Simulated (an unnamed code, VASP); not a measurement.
**Two plane-wave programs on Si12CO**

```
Si C O
1.0
     7.73507    0.00000    0.00000
     0.00000    5.46952    0.00000
     0.00000    0.00000   21.72384
Si C O
12 1 1
Direct
  0.25000 0.00000 0.18413
  0.75000 0.00000 0.18413
  0.00000 0.25000 0.18413
  0.50000 0.25000 0.18413
  0.00000 0.50244 0.27104
  0.50000 0.50244 0.27104
  0.25000 0.74756 0.27104
  0.75000 0.74756 0.27104
  0.25000 0.00986 0.35555
  0.75000 0.00986 0.35555
  0.00000 0.24014 0.35555
  0.50000 0.24014 0.35555
  0.00000 0.00986 0.42229
  0.98671 0.80587 0.43611
```

Alike in both runs: task single point; functional PBE; k mesh 4 × 5 × 1; occupations gaussian, width 0.05 eV; no spin polarisation.

|  | VASP | unnamed code |
| --- | --- | --- |
| version | VASP 6.6.1 | unnamed code |
| potentials or method | VASP PAW PBE potentials, release 64 (Si, C, O) | scalar-relativistic, plane waves, PAW |
| plane-wave cutoff (eV) | 520 | 420 |
| valence electrons in the cell | 58 | 58 |

```csv
,VASP,unnamed code,unnamed code less VASP
gap on the k mesh at the Fermi level (eV),none,none,-
rms of the force components (eV/Å),0.687,0.565,-0.1218
"work function, face that differs most (eV)",4.68,4.67,-0.010
```

Atom by atom the forces differ by 0.177 eV/Å (rms over components). A gap of «none» marks a metal or a gap that the smearing closes. The functional is the same, so the differences come from potentials, cutoffs and numerics.

Noted on VASP's run: the standard files for N, O and F lose accuracy on very short bonds.

Cost of the runs:

- unnamed code: 16 s of wall time on 1 thread of an AMD EPYC 9R45 (Zen 5), started by `dft run input.yaml --threads 1 --pin off --max-ram 3072MiB --backend cpu --events-out ev --progress --plain --runs-dir out`.

Each run was timed once on a host shared with other jobs, which can slow it. A time includes anything else that the run computed. The unnamed code was a development build. These times show the scale of the cost.
